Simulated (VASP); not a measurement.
A run of VASP 6.6.1:

Contents of POSCAR:

```
HgTe
1.0
    4.6554375016      0.0000000000      0.0000000000
   -2.3277187508      4.0317271421      0.0000000000
    0.0000000000      0.0000000000     10.4231886400
Hg Te
3 3
Direct
    0.3161415300      0.3161415300      0.0000000000
    0.0000000000      0.6838584700      0.6666666667
    0.6838584700      0.0000000000      0.3333333333
    0.4855709500      0.4855709500      0.5000000000
    0.0000000000      0.5144290500      0.1666666667
    0.5144290500      0.0000000000      0.8333333333
```

File INCAR.step1:

```
SYSTEM = HgTe
PREC     = Accurate       ! precision mode
ENCUT    = 520            ! plane-wave cutoff, eV
ISMEAR   = 0              ! smearing method
SIGMA    = 0.02           ! smearing width, eV
LREAL    = .False.        ! projectors in reciprocal space
LASPH    = .True.         ! aspherical terms in the spheres
NELM     = 80             ! most SCF steps
NBANDS   = 36             ! bands
GGA      = PE             ! functional
ALGO     = Normal         ! electronic algorithm
EDIFF    = 1E-4           ! SCF threshold, eV
LWAVE    = .True.         ! write WAVECAR
LCHARG   = .False.        ! write CHGCAR
```

INCAR.step2

```
SYSTEM = HgTe
PREC     = Accurate       ! precision mode
ENCUT    = 520            ! plane-wave cutoff, eV
EDIFF    = 1E-6           ! SCF threshold, eV
ISMEAR   = 0              ! smearing method
SIGMA    = 0.02           ! smearing width, eV
LREAL    = .False.        ! projectors in reciprocal space
LASPH    = .True.         ! aspherical terms in the spheres
NELM     = 80             ! most SCF steps
ALGO     = Normal         ! electronic algorithm
ISIF     = 2              ! what is computed and relaxed
LWAVE    = .False.        ! write WAVECAR
LCHARG   = .False.        ! write CHGCAR
METAGGA  = R2SCAN         ! meta-GGA
LMIXTAU  = .True.       
NBANDS   = 36             ! bands
ISTART   = 1
```

Contents of KPOINTS:

```
regular mesh
0
Gamma
  6 6 4
  0 0 0
```

Potentials or basis: VASP PAW PBE potentials, release 64 (Hg, Te).

Command:

```sh
$ cat potpaw_PBE.64/Hg/POTCAR potpaw_PBE.64/Te/POTCAR > POTCAR
$ cp INCAR.step1 INCAR
$ mpirun -np 1 vasp_std > vasp.out
$ cp INCAR.step2 INCAR
$ mpirun -np 1 vasp_std > vasp.out
```

Hardware: 1 thread of Intel(R) Xeon(R) Platinum 8259CL CPU @ 2.50GHz (Skylake/Cascade Lake) (shared host).

Task: How long does it take, and how much memory?

Result: Run time: 8.7 min on 1 thread of Intel(R) Xeon(R) Platinum 8259CL CPU @ 2.50GHz (Skylake/Cascade Lake), with other jobs on the host, peak memory 0.42 GiB. Counts: k points 24.
